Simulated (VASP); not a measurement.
Input of a VASP 6.6.1 run:

File INCAR:

```
SYSTEM = Bi2Se3
PREC = Accurate
ENCUT = 500
EDIFF = 1E-7
ISMEAR = -1
SIGMA = 0.05
LREAL = .False.
LASPH = .True.
NELM = 120
ALGO = Normal
ISIF = 3
LWAVE = .False.
LCHARG = .False.
GGA = PS
IVDW = 13
IBRION = 2
NSW = 60
EDIFFG = -0.01
GGA_COMPAT = .False.
NELMIN = 4
KPAR = 8
```

The input KPOINTS:

```
regular mesh
0
Gamma
  8 8 8
  0 0 0
```

File POSCAR:

```
Bi2Se3
1.0
    2.0715000000      1.1959810826      9.5453333333
   -2.0715000000      1.1959810826      9.5453333333
    0.0000000000     -2.3919621653      9.5453333333
Bi Se
2 3
Direct
    0.5992000000      0.5992000000      0.5992000000
    0.4008000000      0.4008000000      0.4008000000
    0.7883000000      0.7883000000      0.7883000000
    0.2117000000      0.2117000000      0.2117000000
    0.0000000000      0.0000000000      0.0000000000
```

Potentials or basis: VASP PAW PBE potentials, release 64 (Bi_d, Se).

Run with:

```bash
$ cat potpaw_PBE.64/Bi_d/POTCAR potpaw_PBE.64/Se/POTCAR > POTCAR
$ mpirun -np 8 vasp_std > vasp.out
```

(1) What does it give for the space group after relaxing (to 0.1 Å)?

(2) Predict the relaxed volume.

## Answers

(1) R-3m (No. 166).

(2) 27.09 Å³/atom.

Caveat: the PAW data sets were made with another functional, which shifts forces and pressure a little.

The PBEsol+D4 cell relaxation behind this (5 atoms in its input) took 41 min on 8 MPI ranks of Intel Xeon Platinum 8488C (Sapphire Rapids). The host was shared with other jobs, which can slow a run.
